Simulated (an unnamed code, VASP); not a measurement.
One calculation of BeS, two programs

```
CELL_PARAMETERS angstrom
0.00000 2.39805 2.39805
2.39805 0.00000 2.39805
2.39805 2.39805 0.00000
ATOMIC_POSITIONS crystal
Be 0.00000 0.00000 0.00000
S 0.25000 0.25000 0.25000
```

Alike in both runs: functional LDA; k mesh 8 × 8 × 8; occupations gaussian, width 0.02 eV; no spin polarisation.

The unnamed code relaxed the structure, and its values are those at the end. VASP's run is a single point on that final structure, the one shown.

|  | VASP | unnamed code |
| --- | --- | --- |
| version | VASP 6.6.1 | unnamed code |
| potentials or method | VASP PAW LDA potentials, release 64 (Be, S), cutoff 600 eV | scalar-relativistic, plane waves, PAW |
| valence electrons in the cell | 8 | 8 |

```tsv
	VASP	unnamed code	unnamed code less VASP
gap on the k mesh at the Fermi level (eV)	2.83	2.83	-0.006
least direct gap on the mesh (eV)	5.53	5.50	-0.025
pressure (GPa)	0.1	0.0	-0.09
```

LDA's correlation is that of Perdew and Zunger in VASP and of Perdew and Wang (1992) in the unnamed code.

Run times:

- unnamed code: 1 s of wall time on 4 threads of an Intel Xeon 6975P-C (Granite Rapids), started by `dft run input.yaml --threads 4 --pin off --max-ram 10240MiB --backend cpu --events-out ev --progress --plain --runs-dir out`.

Each time is that of a single run on a host shared with other jobs, which can slow it. The unnamed code's time covers its whole relaxation, of 5 steps. The unnamed code was a development build. These times show the scale of the cost.
